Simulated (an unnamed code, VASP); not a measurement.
# Two plane-wave programs on SbP

```
CELL_PARAMETERS angstrom
3.69614 0.00000 0.00000
-1.84807 3.20095 0.00000
0.00000 0.00000 20.38515
ATOMIC_POSITIONS crystal
P 0.33333 0.66667 0.29151
Sb 0.66667 0.33333 0.22075
```

Alike in both runs: task single point; functional PBE; dispersion D3(BJ); k mesh 9 × 9 × 1; occupations gaussian, width 0.05 eV; no spin polarisation.

|  | VASP | unnamed code |
| --- | --- | --- |
| version | VASP 6.6.1 | unnamed code |
| potentials or method | VASP PAW PBE potentials, release 64 (P, Sb), cutoff 400 eV | scalar-relativistic, plane waves, PAW |
| valence electrons in the cell | 10 | 20 |

|  | VASP | unnamed code | unnamed code less VASP |
| --- | --- | --- | --- |
| gap on the k mesh at the Fermi level (eV) | 1.67 | 1.66 | -0.009 |
| least direct gap on the mesh (eV) | 2.21 | 2.22 | +0.011 |
| rms of the force components (eV/Å) | 0.029 | 0.000 | -0.0286 |

Atom by atom the forces differ by 0.029 eV/Å (rms over components). VASP's potentials hold 10 valence electrons a cell and the unnamed code's 20, so a difference there can come from the potentials and not from the codes.

Spin-orbit coupling is off throughout.

Cost of the runs:

|  | VASP | unnamed code |
| --- | --- | --- |
| wall time | not given | 3.7 s |
| run on | 1 core | 1 thread |
| processor | Intel Xeon 6975P-C (Granite Rapids) | Intel Xeon Platinum 8488C (Sapphire Rapids) |
| launch command | `mpirun -np 1 vasp_std > vasp.out` | `dft run input.yaml --threads 1 --pin off --max-ram 3072MiB --backend cpu --events-out ev --progress --plain --runs-dir out` |

Each run was timed once on a shared host, so it is rough. A run may also have computed things that aren't shown. The unnamed code was a development build.
